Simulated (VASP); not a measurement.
Wanted: the native input for a VASP 6.6.1 run.

| Item | Value |
| --- | --- |
| Task | single point |
| Functional | r2SCAN |
| Potentials or basis | VASP PAW PBE potentials, release 64 (Hf_pv, O) |
| Cutoff | 660 eV |
| k mesh | 6 × 6 × 6 |
| Occupations | methfessel-paxton, width 0.5 eV |
| Spin | no spin polarisation |
| Dipole correction | no |
| Further INCAR settings | ALGO = Normal; EDIFF = 1e-06; NBANDS = 18 |

Crystal: HfO2.

```
CELL_PARAMETERS angstrom
0.00000 2.52918 2.52918
2.52918 0.00000 2.52918
2.52918 2.52918 0.00000
ATOMIC_POSITIONS crystal
Hf 0.00000 0.00000 0.00000
O 0.25000 0.25000 0.25000
O 0.75000 0.75000 0.75000
```

One way to write it, as run:

POSCAR

```
HfO2
1.0
    0.0000000000      2.5291823190      2.5291823190
    2.5291823190      0.0000000000      2.5291823190
    2.5291823190      2.5291823190      0.0000000000
Hf O
1 2
Direct
    0.0000000000      0.0000000000      0.0000000000
    0.2500000000      0.2500000000      0.2500000000
    0.7500000000      0.7500000000      0.7500000000
```

INCAR.step1

```
SYSTEM = HfO2
PREC = Accurate
ENCUT = 660
ISMEAR = 1
SIGMA = 0.5
LREAL = .FALSE.
LASPH = .TRUE.
NELM = 120
NBANDS = 18
GGA = PE
ALGO = Normal
EDIFF = 1E-5
LWAVE = .TRUE.
LCHARG = .FALSE.
GGA_COMPAT = .FALSE.
```

INCAR.step2

```
SYSTEM = HfO2
PREC = Accurate
ENCUT = 660
EDIFF = 1E-6
ISMEAR = 1
SIGMA = 0.5
LREAL = .FALSE.
LASPH = .TRUE.
NELM = 120
ALGO = Normal
ISIF = 2
LWAVE = .FALSE.
LCHARG = .FALSE.
METAGGA = R2SCAN
LMIXTAU = .TRUE.
NBANDS = 18
ISTART = 1
GGA_COMPAT = .FALSE.
```

KPOINTS

```
Automatic mesh
0
G
  6 6 6
  0 0 0
```

Potentials or basis: VASP PAW PBE potentials, release 64 (Hf_pv, O).

Launch:

```bash
$ cat potpaw_PBE.64/Hf_pv/POTCAR potpaw_PBE.64/O/POTCAR > POTCAR
$ cp INCAR.step1 INCAR
$ mpirun -np 1 vasp_std > vasp.out
$ cp INCAR.step2 INCAR
$ mpirun -np 1 vasp_std > vasp.out
```

It gave:

```
Pressure               : -4.3 GPa
Band gap on the k mesh : 4.32 eV
```

Caveat: the cell stands under tension; the PAW data sets were made with another functional, which shifts forces and pressure a little; spin-orbit coupling is left out, which moves the levels of the heavy elements.

Run time: 67 s on 1 thread of Intel(R) Xeon(R) Processor (Emerald Rapids), with other jobs on the host, peak memory 0.17 GiB.
